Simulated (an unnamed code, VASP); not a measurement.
## HgTe in VASP and in the unnamed code

```
Hg Te
1.0
    -3.04560    3.04560    1.55941
     3.04560   -3.04560    1.55941
     3.04560    3.04560   -1.55941
Hg Te
1 1
Cartesian
  3.0456 0.0000 0.6797
  0.0000 0.0000 0.0000
```

Alike in both runs: task single point; functional PBEsol; k mesh 8 × 8 × 8; occupations fermi-dirac, width 0.02 eV; no spin polarisation.

```csv
,VASP,unnamed code
version,VASP 6.6.1,unnamed code
potentials or method,"VASP PAW PBE potentials, release 64 (Hg, Te), cutoff 520 eV","plane waves, PAW"
valence electrons in the cell,18,36
```

```csv
,VASP,unnamed code,unnamed code less VASP
rms of the force components (eV/Å),0.007,0.007,+0.0003
```

VASP's potentials were made for PBE, not for PBEsol. Atom by atom the forces differ by 0.000 eV/Å (rms over components). VASP's potentials hold 18 valence electrons a cell and the unnamed code's 36, so a difference there can come from the potentials and not from the codes.

Neither program's run includes spin-orbit coupling.

How long it took:

|  | VASP | unnamed code |
| --- | --- | --- |
| wall time | not given | 17 s |
| run on | 1 core | 1 thread |
| processor | Intel Xeon Platinum 8375C (Ice Lake) | Arm Neoverse V1 |
| launch command | `mpirun -np 1 vasp_std > vasp.out` | not recorded |

Each run was timed once on a host shared with other jobs, which can slow it. A time includes anything else that the run computed. The unnamed code was a development build. These times show the scale of the cost.
